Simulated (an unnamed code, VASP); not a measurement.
CuI: VASP beside the unnamed code

The input INCAR:

```
PREC = Accurate
ENCUT = 520
EDIFF = 1E-6
ISMEAR = -1
SIGMA = 0.05
LREAL = False
LASPH = True
NELM = 80
ALGO = Normal
ISIF = 2
LWAVE = False
LCHARG = False
GGA = PE
NBANDS = 26
```

File KPOINTS:

```
regular mesh
0
Gamma
  5 5 6
```

POSCAR

```
CuI
1.0
    3.7578912747     -3.7356638172      0.0000000000
    3.7578912747      3.7356638172      0.0000000000
    0.0000000000      0.0000000000      4.3355216646
I Cu
2 2
Direct
    0.2299573200      0.7700426800      0.2500000000
    0.7700426800      0.2299573200      0.7500000000
    0.5795611700      0.4204388300      0.2500000000
    0.4204388300      0.5795611700      0.7500000000
```

input.yaml

```yaml
crystal:
  lattice:
    - [3.7578912747, -3.7356638172, 0.0]
    - [3.7578912747, 3.7356638172, 0.0]
    - [0.0, 0.0, 4.3355216646]
  atoms:
    - { symbol: I, position: [0.22995732, 0.77004268, 0.25] }
    - { symbol: I, position: [0.77004268, 0.22995732, 0.75] }
    - { symbol: Cu, position: [0.57956117, 0.42043883, 0.25] }
    - { symbol: Cu, position: [0.42043883, 0.57956117, 0.75] }
hamiltonian:
  xc: pbe
  pseudopotentials: { kind: paw }
kpoints:
  mp_grid: { grid: [5, 5, 6] }
scf:
  occupations: { method: fermi_dirac, width: 0.05 }
output:
  forces: true
  stress: true
  eigenvalues: true
```

Alike in both runs: task single point; functional PBE; k mesh 5 × 5 × 6; occupations fermi-dirac, width 0.05 eV; no spin polarisation.

```csv
,VASP,unnamed code
version,VASP 6.6.1,unnamed code
potentials or method,"VASP PAW PBE potentials, release 64 (I, Cu)",unnamed-code PAW
plane-wave cutoff (eV),520,420
valence electrons in the cell,36,72
```

The unnamed code gave:

| Property | Result |
| --- | --- |
| gap on the k mesh at the Fermi level (eV) | 1.00 |
| least direct gap on the mesh (eV) | 1.00 |
| pressure (GPa) | 0.6 |
| traceless stress, the component that is largest in VASP (GPa) | 0.20 |
| rms of the force components (eV/Å) | 0.030 |

Question: Which values does VASP return?

Answer: gap on the k mesh at the Fermi level (eV): 1.02; least direct gap on the mesh (eV): 1.02; pressure (GPa): 0.7; traceless stress, the component that is largest in VASP (GPa): 0.14; rms of the force components (eV/Å): 0.033.

Atom by atom the forces differ by 0.005 eV/Å (rms over components). VASP's potentials hold 36 valence electrons a cell and the unnamed code's 72, so a difference there can come from the potentials and not from the codes.

Neither program's run includes spin-orbit coupling. Noted on the unnamed code's run: odd divisions of the mesh miss points on the zone boundary, where band edges often lie, so the gap on the mesh can be too wide.

Run times:

|  | VASP | unnamed code |
| --- | --- | --- |
| wall time | not given | 5.7 s |
| run on | 1 core | 2 threads |
| processor | Intel Xeon 6975P-C (Granite Rapids) | Arm Neoverse V1 |
| launch command | `mpirun -np 1 vasp_std > vasp.out` | `dft run input.yaml --threads 2 --pin off --max-ram 5120MiB --backend cpu --events-out ev --progress --plain --runs-dir out` |

Each run was timed once on a host shared with other jobs, which can slow it. A run may also have computed things that aren't shown. The unnamed code was a development build.
